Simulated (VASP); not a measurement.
Here is a VASP 6.6.1 calculation.

Contents of INCAR:

```
SYSTEM = Hf4N
  ALGO = Normal
  EDIFF = 1E-6
  ENCUT = 600
  GGA = PE
  GGA_COMPAT = .FALSE.
  ISIF = 2
  ISMEAR = 0
  LASPH = .TRUE.
  LCHARG = .FALSE.
  LREAL = .FALSE.
  LWAVE = .FALSE.
  NBANDS = 30
  NELM = 120
  PREC = Accurate
  SIGMA = 0.1
```

File KPOINTS:

```
k-points
0
G
  6 6 2
  0 0 0
```

POSCAR

```
Hf4N
1.0
    3.2137147936      0.0000000000      0.0000000000
   -1.6068573968      2.7831586518      0.0000000000
    0.0000000000      0.0000000000     10.3005396486
Hf N
4 1
Direct
    0.6666666667      0.3333333333      0.8743086527
    0.3333333333      0.6666666667      0.1256913473
    0.6666666667      0.3333333333      0.3760990134
    0.3333333333      0.6666666667      0.6239009866
    0.0000000000      0.0000000000      0.0000000000
```

Potentials or basis: VASP PAW PBE potentials, release 64 (Hf_pv, N).

Run with:

```console
$ cat potpaw_PBE.64/Hf_pv/POTCAR potpaw_PBE.64/N/POTCAR > POTCAR
$ mpirun -np 1 vasp_std > vasp.out
```

Problem. Estimate the largest force.

Solution. 0.051 eV/Å.

Problem. What does it give for the band gap on the k mesh?

Solution. Zero (an odd number of electrons rules out a gap without spin polarisation).

Forces on the atoms (eV/Å):
```
Hf   0.000  0.000  0.051
Hf   0.000  0.000 -0.051
Hf   0.000  0.000  0.021
Hf   0.000  0.000 -0.021
N    0.000  0.000  0.000
```

Caveat: the k points lie up to 0.38 Å⁻¹ apart, too coarse for converged energies and pressures of a metal; spin-orbit coupling is left out, which moves the levels of the heavy elements.

Timing: the PBE single point behind this (5 atoms in its input) took 78 s of wall time on one MPI rank of Intel Xeon (Emerald Rapids). The host was shared, so the time is rough.
